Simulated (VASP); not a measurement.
## Se: single point with r2SCAN

Se:

```
Se
1.0
     4.54822    0.00000    0.00000
    -2.27411    3.93888    0.00000
     0.00000    0.00000    4.97618
Se
3
Cartesian
  0.9793 0.0000 1.6587
  -0.4897 0.8481 3.3175
  1.7845 3.0908 0.0000
```

This cell differs from its parent crystal: in-plane strain +0.01, then relaxed in part.

```yaml
Program: VASP 6.6.1
Task: single point
Functional: r2SCAN
Potentials_or_basis: VASP PAW PBE potentials, release 64 (Se)
Cutoff: 550 eV
k_mesh: 6 × 6 × 4
Occupations: gaussian, width 0.01 eV
Spin: no spin polarisation
Dipole_correction: no
Further_INCAR_settings: ALGO = Normal; EDIFF = 1e-06; NBANDS = 16
```

- Pressure: -0.1 GPa
- Band gap on the k mesh: 1.38 eV (least direct gap 1.66 eV)

Stress tensor (GPa, compression positive):
```
-0.15  0.00  0.00
 0.00 -0.15  0.00
 0.00  0.00 -0.05
```

Levels at points of the mesh, in eV from the valence-band top:
```csv
k point,band 6,band 7,band 8,band 9,band 10,band 11,band 12,band 13
"(0.00, 0.00, 0.00)",-3.63,-2.06,-2.06,-0.39,2.30,2.30,2.61,6.40
"(0.50, 0.00, 0.00)",-3.25,-2.68,-1.87,-0.94,2.35,2.80,4.19,6.12
"(0.00, 0.00, 0.50)",-3.49,-1.43,-1.43,-1.03,1.60,1.67,1.67,7.07
"(0.50, 0.00, 0.50)",-4.20,-1.60,-1.16,0.00,1.85,2.88,3.31,6.74
```

Run time: 2.7 min on 1 thread of Intel(R) Xeon(R) Processor (Emerald Rapids), on a shared host, peak memory 0.23 GiB.

Caveat: the cell differs from its parent crystal (in-plane strain +0.01, then relaxed in part); the PAW data sets were made with another functional, which shifts forces and pressure a little. A k mesh can miss the band edges.
